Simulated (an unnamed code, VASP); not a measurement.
## One calculation of Zr3Si, two programs

INCAR

```
SYSTEM = Zr3Si
PREC = Accurate
ENCUT = 600
EDIFF = 1E-7
ISMEAR = 0
SIGMA = 0.1
LREAL = .FALSE.
LASPH = .TRUE.
NELM = 80
ALGO = Fast
ISIF = 3
LWAVE = .FALSE.
LCHARG = .FALSE.
GGA = PE
IBRION = 2
NSW = 100
EDIFFG = -0.01
```

The input KPOINTS:

```
regular mesh
0
G
  12 12 12
  0 0 0
```

The input POSCAR:

```
Zr3Si
1.0
    4.3056432523      0.0000000000      0.0000000000
    0.0000000000      4.3056432523      0.0000000000
    0.0000000000      0.0000000000      4.3056432523
Zr Si
3 1
Direct
    0.5000000000      0.0000000000      0.5000000000
    0.5000000000      0.5000000000      0.0000000000
    0.0000000000      0.5000000000      0.5000000000
    0.0000000000      0.0000000000      0.0000000000
```

Input for the unnamed code:

```yaml
crystal:
  lattice:
    - [4.3056432523, 0.0, 0.0]
    - [0.0, 4.3056432523, 0.0]
    - [0.0, 0.0, 4.3056432523]
  atoms:
    - { symbol: Zr, position: [0.5, 0.0, 0.5] }
    - { symbol: Zr, position: [0.5, 0.5, 0.0] }
    - { symbol: Zr, position: [0.0, 0.5, 0.5] }
    - { symbol: Si, position: [0.0, 0.0, 0.0] }
basis:
  ecutwfc: 420
kpoints:
  mp_grid: { grid: [12, 12, 12] }
hamiltonian:
  xc: pbe
scf:
  occupations: { method: gaussian, width: 0.1 }
output:
  forces: true
  stress: true
  eigenvalues: true
relax:
  adjacent_minimum: "off"
  f_tol: 0.01
  max_steps: 80
  cell: { stress_tol: 0.05 }
```

Alike in both runs: task relaxation of cell and atoms; functional PBE; k mesh 12 × 12 × 12; occupations gaussian, width 0.1 eV; no spin polarisation.

|  | VASP | unnamed code |
| --- | --- | --- |
| version | VASP 6.6.1 | unnamed code |
| potentials or method | VASP PAW PBE potentials, release 64 (Zr_sv, Si), cutoff 600 eV | scalar-relativistic, plane waves, PAW |
| valence electrons in the cell | 40 | 40 |

|  | VASP | unnamed code | unnamed code less VASP |
| --- | --- | --- | --- |
| gap on the k mesh at the Fermi level, each at its own relaxed structure (eV) | none | none | - |
| relaxed volume (Å³/atom) | 20.00 | 19.99 | -0.008 |
| relaxed cell length with the largest relative difference (Å) | 4.309 | 4.308 | -0.0006 |

A gap of «none» marks a metal or a gap that the smearing closes.

Run times:

|  | unnamed code | VASP |
| --- | --- | --- |
| wall time | 72 s | not given |
| run on | 1 thread | 1 core |
| processor | Intel Xeon at 2.5 GHz (Skylake/Cascade Lake) | Intel Xeon 6975P-C (Granite Rapids) |
| launch command | `dft run input.yaml --threads 1 --pin off --max-ram 2560MiB --backend cpu --events-out ev --progress --plain --runs-dir out` | `mpirun -np 1 vasp_std > vasp.out` |

Each run was timed once on a shared host, so it is rough. The unnamed code's time covers its whole relaxation, of 4 steps. The unnamed code was a development build. These times show the scale of the cost.
